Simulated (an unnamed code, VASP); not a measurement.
**One calculation of Ge4P3, two programs**

File INCAR:

```
SYSTEM = Ge4P3
  PREC = Accurate
  ENCUT = 600
  EDIFF = 1E-6
  ISMEAR = 0
  SIGMA = 0.1
  LREAL = .FALSE.
  LASPH = .TRUE.
  NELM = 80
  ALGO = Normal
  ISIF = 3
  LWAVE = .FALSE.
  LCHARG = .FALSE.
  GGA = PE
  IBRION = 2
  NSW = 90
  EDIFFG = -0.04
```

File KPOINTS:

```
regular mesh
0
G
  4 4 4
  0 0 0
```

Contents of POSCAR:

```
Ge4P3
1.0
    4.5148000000      0.0000000000      0.0000000000
    0.0000000000      4.5148000000      0.0000000000
    0.0000000000      0.0000000000      4.5148000000
Ge P
4 3
Direct
    0.5000000000      0.5000000000      0.0000000000
    0.0000000000      0.5000000000      0.5000000000
    0.5000000000      0.0000000000      0.5000000000
    0.5000000000      0.5000000000      0.5000000000
    0.5000000000      0.0000000000      0.0000000000
    0.0000000000      0.5000000000      0.0000000000
    0.0000000000      0.0000000000      0.5000000000
```

Input for the unnamed code:

```yaml
crystal:
  lattice:
    - [4.5148, 0.0, 0.0]
    - [0.0, 4.5148, 0.0]
    - [0.0, 0.0, 4.5148]
  atoms:
    - { symbol: Ge, position: [0.5, 0.5, 0.0] }
    - { symbol: Ge, position: [0.0, 0.5, 0.5] }
    - { symbol: Ge, position: [0.5, 0.0, 0.5] }
    - { symbol: Ge, position: [0.5, 0.5, 0.5] }
    - { symbol: P, position: [0.5, 0.0, 0.0] }
    - { symbol: P, position: [0.0, 0.5, 0.0] }
    - { symbol: P, position: [0.0, 0.0, 0.5] }
basis:
  ecutwfc: 420
kpoints:
  mp_grid: { grid: [4, 4, 4] }
hamiltonian:
  xc: pbe
scf:
  occupations: { method: gaussian, width: 0.1 }
  lower_state_search: "off"
output:
  forces: true
  stress: true
  eigenvalues: true
relax:
  adjacent_minimum: "off"
  f_tol: 0.04
  max_steps: 70
  cell: { stress_tol: 0.4 }
```

Alike in both runs: task relaxation of cell and atoms; functional PBE; k mesh 4 × 4 × 4; occupations gaussian, width 0.1 eV; no spin polarisation.

```csv
,VASP,unnamed code
version,VASP 6.6.1,unnamed code
potentials or method,"VASP PAW PBE potentials, release 64 (Ge_d, P), cutoff 600 eV","scalar-relativistic, plane waves, PAW"
valence electrons in the cell,71,71
```

The unnamed code gave:

```
gap on the k mesh at the Fermi level, each at its own relaxed structure (eV) : none
relaxed volume (Å³/atom)                                                     : 19.56
relaxed cell length with the largest relative difference (Å)                 : 5.154
```

Q: Which values does VASP return?

A: gap on the k mesh at the Fermi level, each at its own relaxed structure (eV): none; relaxed volume (Å³/atom): 19.52; relaxed cell length with the largest relative difference (Å): 5.151.

A gap of «none» marks a metal or a gap that the smearing closes.

Noted on VASP's run: the volume moved by over 15 %.

How long it took:

|  | unnamed code | VASP |
| --- | --- | --- |
| wall time | 27 s | not given |
| run on | 1 thread | 1 core |
| processor | Arm Neoverse V2 | Intel Xeon Platinum 8488C (Sapphire Rapids) |
| launch command | `dft run input.yaml --threads 1 --pin off --max-ram 2048MiB --backend cpu --events-out ev --progress --plain --runs-dir out` | `mpirun -np 1 vasp_std > vasp.out` |

Each run was timed once on a shared host, so it is rough. The unnamed code's time covers its whole relaxation, of 9 steps. The unnamed code was a development build. These times show the scale of the cost.
